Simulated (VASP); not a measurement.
Here is a VASP 6.6.1 calculation.

The input INCAR:

```
SYSTEM = HoHg
PREC = Accurate ; ENCUT = 520
EDIFF = 1E-6 ; ISMEAR = -1
SIGMA = 0.05 ; LREAL = .False.
LASPH = .True. ; NELM = 150
ALGO = Normal ; ISIF = 2
LWAVE = .False. ; LCHARG = .True.
LNONCOLLINEAR = .True. ; MAGMOM = 0 0 3.5 0 0 0
LORBIT = 11 ; LSORBIT = .True.
GGA_COMPAT = .False. ; LORBMOM = .True.
LMAXMIX = 6 ; GGA = CA
LVHAR = .True. ; NBANDS = 45
```

KPOINTS

```
regular mesh
0
Gamma
  7 7 7
  0 0 0
```

Contents of POSCAR:

```
HoHg
1.0
    3.6460000000      0.0000000000      0.0000000000
    0.0000000000      3.6460000000      0.0000000000
    0.0000000000      0.0000000000      3.6460000000
Ho Hg
1 1
Direct
    0.5000000000      0.5000000000      0.5000000000
    0.0000000000      0.0000000000      0.0000000000
```

Potentials or basis: VASP PAW PBE potentials, release 64 (Ho, Hg).

Command:

```bash
$ cat potpaw_PBE.64/Ho/POTCAR potpaw_PBE.64/Hg/POTCAR > POTCAR
$ mpirun -np 1 vasp_ncl > vasp.out
```

Problem. Estimate the net moment.

Solution. 3.32 μB per cell.

Problem. Estimate the pressure.

Solution. -1.2 GPa.

Stress tensor (GPa, compression positive):
```
-1.16  0.00  0.00
 0.00 -1.16  0.00
 0.00  0.00 -1.28
```

Caveat: the magnetic or orbital state may not be the lowest; the PAW data sets were made with another functional, which shifts forces and pressure a little. The state reached can hang on the start; a lower one may exist.

The LDA single point with spin-orbit coupling behind this (2 atoms in its input) needed 13 min of wall time on one MPI rank of Intel Xeon Platinum 8488C (Sapphire Rapids). The host was shared, so the time is rough.
